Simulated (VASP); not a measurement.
# Li (C2/m) in VASP: single point with PBEsol

Aim: the single point of Li with PBEsol.

Program: VASP 6.6.1. These are calculated values, not measurements. Logs are shortened: lines on timing, memory, paths and dates and some standing lists are left out, and cuts for length are marked.

## 1. The cell of the first run

Symmetry: C2/m, No. 12, monoclinic system. The conventional cell has a = 3.807 Å, b = 4.523 Å, c = 2.992 Å, α = 90.00°, β = 128.41°, γ = 90.00°. Li (site symmetry 2/m) has 14 Li at 2.96 to 3.81 Å within 3.9 Å.

## 2. Single point, PBEsol

Contents of INCAR:

```
PREC = Accurate
ENCUT = 750
EDIFF = 1E-6
ISMEAR = 0
SIGMA = 0.1
LREAL = F
LASPH = T
NELM = 120
ALGO = Normal
ISIF = 2
LWAVE = F
LCHARG = F
GGA = PS
NBANDS = 8
GGA_COMPAT = F
```

Contents of KPOINTS:

```
Automatic mesh
0
Gamma
  8 8 8
```

Contents of POSCAR:

```
Li
1.0
    1.9033262775     -2.2614524062      0.0000000000
    1.9033262775      2.2614524062      0.0000000000
   -1.8586497464      0.0000000000      2.3441479318
Li
1
Direct
    0.0000000000      0.0000000000      0.0000000000
```

Potentials or basis: VASP PAW PBE potentials, release 64 (Li_sv).

Command:

```bash
> cat potpaw_PBE.64/Li_sv/POTCAR > POTCAR
> mpirun -np 1 vasp_std > vasp.out
```

OUTCAR:

```text
PREC = Accurate
   ENCUT = 750
   EDIFF = 1E-6
   ISMEAR = 0
   LREAL = F
   LASPH = T
   NELM = 120
   ISIF = 2
   GGA = PS

 ion  position               nearest neighbor table
   1  0.000  0.000  0.000-

  LATTYP: Found a base centered monoclinic cell.
 ALAT       =     3.8066525550
 B/A-ratio  =     1.1881580331
 C/A-ratio  =     0.7858845977
 COS(beta)  =    -0.6212916835

  Lattice vectors:

 A1 = (   1.9033262775,  -2.2614524062,   0.0000000000)
 A2 = (   1.9033262775,   2.2614524062,   0.0000000000)
 A3 = (  -1.8586497464,   0.0000000000,   2.3441479318)

Analysis of symmetry for initial positions (statically):
=====================================================================
 Subroutine PRICEL returns:
 Original cell was already a primitive cell.

 Routine SETGRP: Setting up the symmetry group for a
 base centered monoclinic supercell.

 Subroutine GETGRP returns: Found  4 space group operations
 (whereof  4 operations were pure point group operations)
 out of a pool of  4 trial point group operations.

The static configuration has the point symmetry C_2h.

Analysis of symmetry for dynamics (positions and initial velocities):
=====================================================================
 Subroutine PRICEL returns:
 Original cell was already a primitive cell.

 Routine SETGRP: Setting up the symmetry group for a
 base centered monoclinic supercell.

 Subroutine GETGRP returns: Found  4 space group operations
 (whereof  4 operations were pure point group operations)
 out of a pool of  4 trial point group operations.

The dynamic configuration has the point symmetry C_2h.

 Subroutine INISYM returns: Found  4 space group operations
 (whereof  4 operations are pure point group operations),
 and found     1 'primitive' translations

----------------------------------------------------------------------------------------

                                     Primitive cell

  volume of cell :      20.1797

  direct lattice vectors                    reciprocal lattice vectors
     1.903326277 -2.261452406  0.000000000     0.262697997 -0.221096848  0.208290423
     1.903326277  2.261452406  0.000000000     0.262697997  0.221096848  0.208290423
    -1.858649746  0.000000000  2.344147932     0.000000000  0.000000000  0.426594238

  length of vectors
     2.955810871  2.955810871  2.991589612     0.401595511  0.401595511  0.426594238

  position of ions in fractional coordinates (direct lattice)
     0.000000000  0.000000000  0.000000000

  ion indices of the primitive-cell ions
   primitive index   ion index
                 1           1

----------------------------------------------------------------------------------------

 KPOINTS: Automatic mesh

Automatic generation of k-mesh.
 Grid dimensions read from file:
 generate k-points for:    8    8    8

 Generating k-lattice:

  Cartesian coordinates                     Fractional coordinates (reciprocal lattice)
     0.032837250 -0.027637106  0.026036303     0.125000000  0.000000000 -0.000000000
     0.032837250  0.027637106  0.026036303     0.000000000  0.125000000 -0.000000000
     0.000000000  0.000000000  0.053324280     0.000000000  0.000000000  0.125000000

  Length of vectors
     0.050199439  0.050199439  0.053324280

  Shift w.r.t. Gamma in fractional coordinates (k-lattice)
     0.000000000  0.000000000  0.000000000

 Subroutine IBZKPT returns following result:
 ===========================================

 Found    150 irreducible k-points:

 Following reciprocal coordinates:
            Coordinates               Weight
  0.000000  0.000000  0.000000      1.000000
  0.125000 -0.000000  0.000000      4.000000
  0.250000 -0.000000  0.000000      4.000000
  0.375000 -0.000000  0.000000      4.000000
  0.500000 -0.000000  0.000000      2.000000
  0.125000  0.125000  0.000000      2.000000
[... 16 lines left out ...]
  0.125000 -0.000000  0.125000      4.000000
  0.250000 -0.000000  0.125000      4.000000
 [... further k-points ...]
   k-points           NKPTS =    150   k-points in BZ     NKDIM =    150   number of bands    NBANDS=      8
   number of dos      NEDOS =    301   number of ions     NIONS =      1
   total plane-waves  NPLWV =  21952
   dimension x,y,z NGX =    28 NGY =   28 NGZ =   28
   dimension x,y,z NGXF=    56 NGYF=   56 NGZF=   56
   ions per type =               1
   NGX,Y,Z   is equivalent  to a cutoff of  15.75, 15.75, 15.56 a.u.
   NGXF,Y,Z  is equivalent  to a cutoff of  31.50, 31.50, 31.12 a.u.
 SYSTEM =  unknown system
   PREC   = accura    normal or accurate (medium, high low for compatibility)
   ISTART =      0    job   : 0-new  1-cont  2-samecut
   ICHARG =      2    charge: 1-file 2-atom 10-const
   ISPIN  =      1    spin polarized calculation?
   LNONCOLLINEAR =      F non collinear calculations
   LSORBIT =      F    spin-orbit coupling
   LASPH  =      T    aspherical Exc in radial PAW
   ENCUT  =  750.0 eV  55.12 Ry    7.42 a.u.   6.60  6.60  6.68*2*pi/ulx,y,z
   NELM   =    120;   NELMIN=  2; NELMDL= -5     # of ELM steps
   EDIFF  = 0.1E-05   stopping-criterion for ELM
   LREAL  =      F    real-space projection
   EDIFFG = 0.1E-04   stopping-criterion for IOM
   NSW    =      0    number of steps for IOM
   IBRION =     -1    ionic relax: 0-MD 1-quasi-New 2-CG
   NFREE  =      0    steps in history (QN), initial steepest desc. (CG)
   ISIF   =      2    stress and relaxation
   ISYM   =      2    0-nonsym 1-usesym 2-fastsym
   POTIM  = 0.5000    time-step for ionic-motion
   TEBEG  =    0.0;   TEEND  =   0.0 temperature during run
   PSTRESS=    0.0 pullay stress
   NELECT =       3.0000    total number of electrons
   NUPDOWN=      -1.0000    fix difference up-down
   EMIN   =  10.00;   EMAX   =-10.00  energy-range for DOS
   EFERMI =   0.00;   METHOD = LEGACY
   ISMEAR =     0;   SIGMA  =   0.10  broadening in eV -4-tet -1-fermi 0-gaus
   EFERMI_NEDOS =   21; number of points for ismear=-14 and -15
   IALGO  =     38    algorithm
   IMIX   =      4    mixing-type and parameters
     AMIX     =   0.40;   BMIX     =  1.00
     AMIX_MAG =   1.60;   BMIX_MAG =  1.00
  volume/ion in A,a.u.               =      20.18       136.18
  Fermi-wavevector in a.u.,A,eV,Ry     =   0.867248  1.638861 10.233203  0.752119
  Thomas-Fermi vector in A             =   1.985755
   LORBIT       =      0    0 simple, 1 ext, 2 COOP (PROOUT), +10 PAW based schemes
   GGA     = PS    functional components
   LHFCALC =     F    Hartree Fock is set to
   AEXX    =    0.0000 exact exchange contribution
   IVDW    =     0    specifies the selected vdW correction
   LEPSILON=     F    determine dielectric tensor
   LRPA    =     F    only Hartree local field effects (RPA)
 non-spin polarized calculation
 Gauss-broadening in eV      SIGMA  =   0.10
  energy-cutoff  :      750.00
  volume of cell :       20.18
 maximum number of plane-waves:       956
 NGX is ok and might be reduce to    28

 number of electron       3.0000000 magnetization

 Free energy of the ion-electron system (eV)
  ---------------------------------------------------
  ext. energy  EPLUGINS =         0.00000000
  ---------------------------------------------------
  free energy    TOTEN  =        -1.96269706 eV

  energy without entropy =       -1.96031516  energy(sigma->0) =       -1.96150611

 E-fermi :   0.5946     XC(G=0):  -7.0287

 val. band max:        0.5383674298   @ k =   0.5000  -0.0000   0.3750
 cond. band min:       0.6111539487   @ k =   0.3750  -0.0000   0.1250
 fundamental gap:      0.0727865189
 Fermi energy:         0.5946372195

 k-point     1 :       0.0000    0.0000    0.0000
  band No.  band energies     occupation
      1     -45.2602      2.00000
      2      -2.9334      2.00000
      3      14.8646      0.00000
      4      15.2986      0.00000
      5      15.3327      0.00000
      6      18.9473      0.00000
      7      19.2134      0.00000
      8      19.8632      0.00000

 k-point     2 :       0.1250   -0.0000    0.0000
  band No.  band energies     occupation
      1     -45.2573      2.00000
      2      -2.6521      2.00000
      3      12.5601      0.00000
      4      14.3466      0.00000
      5      14.8899      0.00000
      6      18.2259      0.00000
      7      18.9494      0.00000
      8      20.2529      0.00000

 k-point     3 :       0.2500   -0.0000    0.0000
  band No.  band energies     occupation
      1     -45.2505      2.00000
      2      -1.8112      2.00000
      3       8.7022      0.00000
      4      13.0801      0.00000
      5      14.2600      0.00000
      6      17.0893      0.00000
      7      18.4953      0.00000
      8      19.5133      0.00000

 k-point     4 :       0.3750   -0.0000    0.0000
  band No.  band energies     occupation
      1     -45.2436      2.00000
      2      -0.4679      2.00000
      3       5.3817      0.00000
      4      12.2359      0.00000
      5      13.7622      0.00000
      6      15.9199      0.00000
      7      18.2532      0.00000
      8      20.1728      0.00000

 k-point     5 :       0.5000   -0.0000    0.0000
  band No.  band energies     occupation
      1     -45.2408      2.00000
      2       0.6421      0.50241
      3       3.5977      0.00000
      4      11.9483      0.00000
      5      13.5782      0.00000
      6      15.4944      0.00000
      7      18.3442      0.00000
      8      20.2722      0.00000
[... 177 lines left out ...]
 k-point    22 :       0.0000    0.0000    0.1250
  band No.  band energies     occupation
      1     -45.2571      2.00000
      2      -2.6158      2.00000
      3      13.5447      0.00000
      4      14.1132      0.00000
      5      14.1956      0.00000
      6      16.6352      0.00000
      7      17.4394      0.00000
      8      21.1046      0.00000

 k-point    23 :       0.1250   -0.0000    0.1250
  band No.  band energies     occupation
      1     -45.2522      2.00000
      2      -2.0228      2.00000
      3      10.5196      0.00000
      4      12.5862      0.00000
      5      12.9297      0.00000
      6      16.5674      0.00000
      7      18.2074      0.00000
      8      21.2102      0.00000

 k-point    24 :       0.2500   -0.0000    0.1250
  band No.  band energies     occupation
      1     -45.2454      2.00000
      2      -0.8774      2.00000
      3       6.8867      0.00000
      4      11.1810      0.00000
      5      12.4172      0.00000
      6      16.6021      0.00000
      7      19.2827      0.00000
      8      20.6266      0.00000

 [... further k-points ...]

------------------------ aborting loop because EDIFF is reached ----------------------------------------

  FORCE on cell =-STRESS in cart. coord.  units (eV):
  Direction    XX          YY          ZZ          XY          YZ          ZX
  --------------------------------------------------------------------------------------
  -------------------------------------------------------------------------------------
  Total        0.0206674      0.0238903     -0.0634638      0.0000000      0.0000000     -0.0240477
  in kB        1.6408930      1.8967762     -5.0387247      0.0000000      0.0000000     -1.9092763
  external PRESSURE =      -0.5003519 kB  Pullay stress =       0.0000000 kB

 VOLUME and BASIS-vectors are now :
 -----------------------------------------------------------------------------
  energy-cutoff  :      750.00
  volume of cell :       20.18
      direct lattice vectors                 reciprocal lattice vectors
     1.903326277 -2.261452406  0.000000000     0.262697997 -0.221096848  0.208290423
     1.903326277  2.261452406  0.000000000     0.262697997  0.221096848  0.208290423
    -1.858649746  0.000000000  2.344147932     0.000000000  0.000000000  0.426594238

 POSITION                                       TOTAL-FORCE (eV/Angst)
 -----------------------------------------------------------------------------------
      0.00000      0.00000      0.00000         0.000000      0.000000      0.000000
 -----------------------------------------------------------------------------------
    total drift:                               -0.000000      0.000000     -0.000000

  FREE ENERGIE OF THE ION-ELECTRON SYSTEM (eV)
  ---------------------------------------------------
  free  energy   TOTEN  =        -1.9626970596 eV

  energy  without entropy=       -1.9603151594  energy(sigma->0) =       -1.96150611
```

Run time: 20 s. Hardware: 1 thread of Intel Xeon 8481C, shared host; peak memory 0.16 GiB.

Results:

```yaml
Free_energy: -1.9627 eV
Pressure: -0.1 GPa
Band_gap_on_the_k_mesh: zero (an odd number of electrons rules out a gap without spin polarisation)
```

Levels at points of the mesh, in eV from the Fermi level:
```csv
k point,band 1,band 2,band 3,band 4,band 5
"(0.00, 0.00, 0.00)",-45.85,-3.53,14.27,14.70,14.74
"(0.50, 0.00, 0.00)",-45.84,0.05,3.00,11.35,12.98
"(0.50, 0.50, 0.00)",-45.83,1.01,4.18,8.94,10.06
"(0.00, 0.00, 0.50)",-45.83,0.63,3.73,9.56,10.34
"(0.50, 0.00, 0.50)",-45.83,0.16,3.16,11.06,12.97
"(0.50, 0.50, 0.50)",-45.82,3.51,6.51,6.72,6.92
```

Caveat: the PAW data sets were made with another functional, which shifts forces and pressure a little.

The gap in the log of VASP goes by the Fermi energy; the results here count the filled bands.